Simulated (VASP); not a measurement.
# CsPbCl3 (Pm-3m) in VASP: notebook

CsPbCl3 is run at these levels: r2SCAN, PBE; tasks: single point.

All numbers are computed with VASP 6.6.1; they aren't measurements. Logs are shortened: lines on timing, memory, paths and dates and some standing lists are left out, and cuts for length are marked.

## 1. The cell of the first run

It takes space group Pm-3m (No. 221, cubic). The conventional cell has a = 5.677 Å, b = 5.677 Å, c = 5.677 Å, α = 90.00°, β = 90.00°, γ = 90.00°. Within 5.3 Å of Cs (site symmetry m-3m) lie 12 Cl at 4.01 Å and 8 Pb at 4.92 Å. Pb (site symmetry m-3m) has 6 Cl at 2.84 Å within 3.7 Å. Within 3.7 Å of Cl (site symmetry 4/mmm) lie 2 Pb at 2.84 Å.

## 2. Single point, r2SCAN

File POSCAR:

```
CsPbCl3
1.0
    5.6770718315      0.0000000000      0.0000000000
    0.0000000000      5.6770718315      0.0000000000
    0.0000000000      0.0000000000      5.6770718315
Cs Pb Cl
1 1 3
Direct
    0.0000000000      0.0000000000      0.0000000000
    0.5000000000      0.5000000000      0.5000000000
    0.5000000000      0.5000000000      0.0000000000
    0.5000000000      0.0000000000      0.5000000000
    0.0000000000      0.5000000000      0.5000000000
```

File INCAR.step1:

```
SYSTEM = CsPbCl3
  ALGO = Normal
  EDIFF = 1E-4
  ENCUT = 520
  GGA = PE
  ISMEAR = 0
  LASPH = .True.
  LCHARG = .False.
  LREAL = .False.
  LWAVE = .True.
  NBANDS = 30
  NELM = 100
  PREC = Accurate
  SIGMA = 0.01
```

File INCAR.step2:

```
SYSTEM = CsPbCl3
  ALGO = Normal
  EDIFF = 1E-6
  ENCUT = 520
  ISIF = 2
  ISMEAR = 0
  ISTART = 1
  LASPH = .True.
  LCHARG = .False.
  LMIXTAU = .True.
  LREAL = .False.
  LWAVE = .False.
  METAGGA = R2SCAN
  NBANDS = 30
  NELM = 100
  PREC = Accurate
  SIGMA = 0.01
```

File KPOINTS:

```
k-points
0
Gamma
  4 4 4
  0 0 0
```

Potentials or basis: VASP PAW PBE potentials, release 64 (Cs_sv, Pb_d, Cl).

Started as:

```
$ cat potpaw_PBE.64/Cs_sv/POTCAR potpaw_PBE.64/Pb_d/POTCAR potpaw_PBE.64/Cl/POTCAR > POTCAR
$ cp INCAR.step1 INCAR
$ mpirun -np 1 vasp_std > vasp.out
$ cp INCAR.step2 INCAR
$ mpirun -np 1 vasp_std > vasp.out
```

OUTCAR:

```text
SYSTEM = CsPbCl3
   EDIFF = 1E-6
   ENCUT = 520
   ISIF = 2
   ISMEAR = 0
   ISTART = 1
   LASPH = .True.
   LREAL = .False.
   METAGGA = R2SCAN
   NELM = 100
   PREC = Accurate

 ion  position               nearest neighbor table
   1  0.000  0.000  0.000-
   2  0.500  0.500  0.500-   3 2.84   4 2.84   5 2.84   3 2.84   4 2.84   5 2.84
   3  0.500  0.500  0.000-   2 2.84   2 2.84
   4  0.500  0.000  0.500-   2 2.84   2 2.84
   5  0.000  0.500  0.500-   2 2.84   2 2.84

  LATTYP: Found a simple cubic cell.
 ALAT       =     5.6770718315

  Lattice vectors:

 A1 = (   5.6770718315,   0.0000000000,   0.0000000000)
 A2 = (   0.0000000000,   5.6770718315,   0.0000000000)
 A3 = (   0.0000000000,   0.0000000000,   5.6770718315)

Analysis of symmetry for initial positions (statically):
=====================================================================
 Subroutine PRICEL returns:
 Original cell was already a primitive cell.

 Routine SETGRP: Setting up the symmetry group for a
 simple cubic supercell.

 Subroutine GETGRP returns: Found 48 space group operations
 (whereof 48 operations were pure point group operations)
 out of a pool of 48 trial point group operations.

The static configuration has the point symmetry O_h .

Analysis of symmetry for dynamics (positions and initial velocities):
=====================================================================
 Subroutine PRICEL returns:
 Original cell was already a primitive cell.

 Routine SETGRP: Setting up the symmetry group for a
 simple cubic supercell.

 Subroutine GETGRP returns: Found 48 space group operations
 (whereof 48 operations were pure point group operations)
 out of a pool of 48 trial point group operations.

The dynamic configuration has the point symmetry O_h .

 Subroutine INISYM returns: Found 48 space group operations
 (whereof 48 operations are pure point group operations),
 and found     1 'primitive' translations

----------------------------------------------------------------------------------------

                                     Primitive cell

  volume of cell :     182.9672

  direct lattice vectors                    reciprocal lattice vectors
     5.677071832  0.000000000  0.000000000     0.176147146  0.000000000  0.000000000
     0.000000000  5.677071832  0.000000000     0.000000000  0.176147146  0.000000000
     0.000000000  0.000000000  5.677071832     0.000000000  0.000000000  0.176147146

  length of vectors
     5.677071832  5.677071832  5.677071832     0.176147146  0.176147146  0.176147146

[... 74 lines left out ...]
   NSW    =      0    number of steps for IOM
   IBRION =     -1    ionic relax: 0-MD 1-quasi-New 2-CG
   NFREE  =      0    steps in history (QN), initial steepest desc. (CG)
   ISIF   =      2    stress and relaxation
   ISYM   =      2    0-nonsym 1-usesym 2-fastsym
   POTIM  = 0.5000    time-step for ionic-motion
   TEBEG  =    0.0;   TEEND  =   0.0 temperature during run
   PSTRESS=    0.0 pullay stress
   NELECT =      44.0000    total number of electrons
   NUPDOWN=      -1.0000    fix difference up-down
   EMIN   =  10.00;   EMAX   =-10.00  energy-range for DOS
   EFERMI =   0.00;   METHOD = LEGACY
   ISMEAR =     0;   SIGMA  =   0.01  broadening in eV -4-tet -1-fermi 0-gaus
   EFERMI_NEDOS =   21; number of points for ismear=-14 and -15
   IALGO  =     38    algorithm
   IMIX   =      4    mixing-type and parameters
     AMIX     =   0.40;   BMIX     =  1.00
     AMIX_MAG =   1.60;   BMIX_MAG =  1.00
  volume/ion in A,a.u.               =      36.59       246.94
  Fermi-wavevector in a.u.,A,eV,Ry     =   1.018047  1.923831 14.101357  1.036421
  Thomas-Fermi vector in A             =   2.151483
   LORBIT       =      0    0 simple, 1 ext, 2 COOP (PROOUT), +10 PAW based schemes
   METAGGA = R2SCAN    functional components
   LHFCALC =     F    Hartree Fock is set to
   AEXX    =    0.0000 exact exchange contribution
   IVDW    =     0    specifies the selected vdW correction
   LEPSILON=     F    determine dielectric tensor
   LRPA    =     F    only Hartree local field effects (RPA)
 non-spin polarized calculation
 Gauss-broadening in eV      SIGMA  =   0.01
  energy-cutoff  :      520.00
  volume of cell :      182.97
 maximum number of plane-waves:      4956
   NGX = 21   NGY = 21   NGZ = 21

 number of electron      44.0000021 magnetization

 Free energy of the ion-electron system (eV)
  ---------------------------------------------------
  ext. energy  EPLUGINS =         0.00000000
  ---------------------------------------------------
  free energy    TOTEN  =      -108.17275835 eV

  energy without entropy =     -108.17275835  energy(sigma->0) =     -108.17275835

 E-fermi :   1.2292     XC(G=0):  -8.0766

 val. band max:        1.0956488233   @ k =   0.5000   0.5000   0.5000
 cond. band min:       3.5742887818   @ k =   0.5000   0.5000   0.5000
 fundamental gap:      2.4786399585
 Fermi energy:         1.2292148800

 k-point     1 :       0.0000    0.0000    0.0000
  band No.  band energies     occupation
      1     -20.7112      2.00000
      2     -16.1376      2.00000
      3     -16.1376      2.00000
      4     -15.9156      2.00000
      5     -15.9156      2.00000
      6     -15.9156      2.00000
[... 319 lines left out ...]
     29       7.3421      0.00000
     30       8.5558      0.00000

------------------------ aborting loop because EDIFF is reached ----------------------------------------

  FORCE on cell =-STRESS in cart. coord.  units (eV):
  Direction    XX          YY          ZZ          XY          YZ          ZX
  --------------------------------------------------------------------------------------
  -------------------------------------------------------------------------------------
  Total       -0.0233522     -0.0233522     -0.0233522     -0.0000000      0.0000000     -0.0000000
  in kB       -0.2044871     -0.2044871     -0.2044871     -0.0000000      0.0000000     -0.0000000
  external PRESSURE =      -0.2044871 kB  Pullay stress =       0.0000000 kB

 VOLUME and BASIS-vectors are now :
 -----------------------------------------------------------------------------
  energy-cutoff  :      520.00
  volume of cell :      182.97
      direct lattice vectors                 reciprocal lattice vectors
     5.677071832  0.000000000  0.000000000     0.176147146  0.000000000  0.000000000
     0.000000000  5.677071832  0.000000000     0.000000000  0.176147146  0.000000000
     0.000000000  0.000000000  5.677071832     0.000000000  0.000000000  0.176147146

 POSITION                                       TOTAL-FORCE (eV/Angst)
 -----------------------------------------------------------------------------------
      0.00000      0.00000      0.00000         0.000000      0.000000      0.000000
      2.83854      2.83854      2.83854         0.000000      0.000000      0.000000
      2.83854      2.83854      0.00000         0.000000      0.000000      0.000000
      2.83854      0.00000      2.83854         0.000000      0.000000      0.000000
      0.00000      2.83854      2.83854         0.000000      0.000000      0.000000
 -----------------------------------------------------------------------------------
    total drift:                                0.000000     -0.000000     -0.000000

  FREE ENERGIE OF THE ION-ELECTRON SYSTEM (eV)
  ---------------------------------------------------
  free  energy   TOTEN  =      -108.1727583482 eV

  energy  without entropy=     -108.1727583482  energy(sigma->0) =     -108.17275835
```

OSZICAR.step1:

```text
N       E                     dE             d eps       ncg     rms          rms(c)
DAV:   1     0.416530748638E+03    0.41653E+03   -0.19062E+04   600   0.133E+03
DAV:   2     0.308118930672E+02   -0.38572E+03   -0.36925E+03   736   0.315E+02
DAV:   3    -0.165667047740E+02   -0.47379E+02   -0.46913E+02   760   0.117E+02
DAV:   4    -0.184010946098E+02   -0.18344E+01   -0.18284E+01   774   0.294E+01
DAV:   5    -0.184588580136E+02   -0.57763E-01   -0.57727E-01   794   0.446E+00    0.509E+00
DAV:   6    -0.175662815152E+02    0.89258E+00   -0.15527E+00   842   0.126E+01    0.332E+00
DAV:   7    -0.175211023230E+02    0.45179E-01   -0.60706E-01   896   0.432E+00    0.189E+00
DAV:   8    -0.175365048799E+02   -0.15403E-01   -0.80812E-02   800   0.222E+00    0.294E-01
DAV:   9    -0.175340632459E+02    0.24416E-02   -0.18338E-02   928   0.104E+00    0.134E-01
DAV:  10    -0.175346136058E+02   -0.55036E-03   -0.19798E-03   710   0.262E-01    0.529E-02
DAV:  11    -0.175346865005E+02   -0.72895E-04   -0.17776E-04   640   0.107E-01
   1 F= -.17534687E+02 E0= -.17534687E+02  d E =-.132987E-69
```

Wall time 98 s (1 thread of Intel Xeon 8481C, shared host); peak memory 0.31 GiB.

Results:

| Item | Value |
| --- | --- |
| Free energy | -108.1728 eV |
| Pressure | 0.0 GPa |
| Band gap on the k mesh | 2.48 eV |

Caveat: the PAW data sets were made with another functional, which shifts forces and pressure a little; spin-orbit coupling is left out, which moves the levels of the heavy elements. A k mesh can miss the band edges.

## 3. Single point, r2SCAN

POSCAR is that of step 2.

File INCAR.step1:

```
PREC = Accurate ; ENCUT = 520
ISMEAR = 0 ; SIGMA = 0.01
LREAL = False ; LASPH = True
NELM = 100 ; NBANDS = 30
GGA = PE ; ALGO = Normal
EDIFF = 1E-4 ; LWAVE = True
LCHARG = False
```

File INCAR.step2:

```
PREC = Accurate ; ENCUT = 520
EDIFF = 1E-7 ; ISMEAR = 0
SIGMA = 0.01 ; LREAL = False
LASPH = True ; NELM = 100
ALGO = Normal ; ISIF = 2
LWAVE = False ; LCHARG = True
METAGGA = R2SCAN ; LMIXTAU = True
LELF = True ; LVHAR = True
NBANDS = 30 ; ISTART = 1
```

File KPOINTS:

```
Automatic mesh
0
Gamma
  4 4 4
```

Potentials or basis: VASP PAW PBE potentials, release 64 (Cs_sv, Pb_d, Cl).

Started as:

```
$ cat potpaw_PBE.64/Cs_sv/POTCAR potpaw_PBE.64/Pb_d/POTCAR potpaw_PBE.64/Cl/POTCAR > POTCAR
$ cp INCAR.step1 INCAR
$ mpirun -np 1 vasp_std > vasp.out
$ cp INCAR.step2 INCAR
$ mpirun -np 1 vasp_std > vasp.out
```

Wall time 3.3 min (1 thread of Intel Xeon Platinum 8259CL at 2.50GHz (Skylake/Cascade Lake), shared host); peak memory 0.31 GiB.

The run converged. Its results:

| Property | Result |
| --- | --- |
| Free energy | -108.1728 eV |
| Pressure | 0.0 GPa |
| Band gap on the k mesh | 2.48 eV |

Levels at points of the mesh, in eV from the valence-band top:
| k point | band 18 | band 19 | band 20 | band 21 | band 22 | band 23 | band 24 | band 25 | band 26 | band 27 |
| --- | --- | --- | --- | --- | --- | --- | --- | --- | --- | --- |
| (0.00, 0.00, 0.00) | -2.53 | -2.53 | -2.43 | -2.43 | -2.43 | 4.01 | 4.91 | 4.91 | 5.90 | 5.90 |
| (0.50, 0.00, 0.00) | -2.62 | -2.62 | -2.53 | -2.53 | -1.64 | 3.50 | 5.33 | 5.79 | 5.82 | 5.82 |
| (0.50, 0.50, 0.00) | -2.70 | -2.70 | -2.68 | -2.13 | -0.79 | 3.03 | 3.03 | 5.41 | 6.08 | 6.36 |
| (0.50, 0.50, 0.50) | -2.67 | -2.12 | -2.12 | -2.12 | 0.00 | 2.48 | 2.48 | 2.48 | 5.88 | 6.25 |

Caveat: the PAW data sets were made with another functional, which shifts forces and pressure a little; spin-orbit coupling is left out, which moves the levels of the heavy elements. A k mesh can miss the band edges.

## 4. Single point, PBE (36.56 Å³/atom)

File INCAR:

```
SYSTEM = CsPbCl3
PREC = Accurate
ENCUT = 520
EDIFF = 1E-6
ISMEAR = 0
SIGMA = 0.01
LREAL = .False.
LASPH = .True.
NELM = 100
ALGO = Normal
ISIF = 2
LWAVE = .False.
LCHARG = .True.
GGA = PE
LELF = .True.
LVHAR = .True.
NBANDS = 30
```

File KPOINTS:

```
Automatic mesh
0
Gamma
  4 4 4
  0 0 0
```

POSCAR: that of step 3 with these lines changed.

```diff
@@ -2,5 +2,5 @@
 1.0
-    5.6770718315      0.0000000000      0.0000000000
-    0.0000000000      5.6770718315      0.0000000000
-    0.0000000000      0.0000000000      5.6770718315
+    5.6752583393      0.0000000000      0.0000000000
+    0.0000000000      5.6752583393      0.0000000000
+    0.0000000000      0.0000000000      5.6752583393
 Cs Pb Cl
```

Started as:

```
$ cat potpaw_PBE.64/Cs_sv/POTCAR potpaw_PBE.64/Pb_d/POTCAR potpaw_PBE.64/Cl/POTCAR > POTCAR
$ mpirun -np 1 vasp_std > vasp.out
```

Run time: 31 s. Hardware: 1 thread of Intel Xeon 8481C, shared host; peak memory 0.28 GiB.

The run converged. Its results:

```yaml
Free_energy: -17.5338 eV
Pressure: 0.8 GPa
Band_gap_on_the_k_mesh: 2.09 eV
```

Levels at points of the mesh, in eV from the valence-band top:
```csv
k point,band 19,band 20,band 21,band 22,band 23,band 24,band 25,band 26
"(0.00, 0.00, 0.00)",-2.35,-2.26,-2.26,-2.26,3.53,4.54,4.54,5.44
"(0.50, 0.00, 0.00)",-2.45,-2.36,-2.36,-1.55,3.10,4.86,5.38,5.38
"(0.50, 0.50, 0.00)",-2.53,-2.51,-1.96,-0.75,2.64,2.64,5.00,5.57
"(0.50, 0.50, 0.50)",-1.95,-1.95,-1.95,0.00,2.09,2.09,2.09,5.29
```

Caveat: spin-orbit coupling is left out, which moves the levels of the heavy elements. A k mesh can miss the band edges.
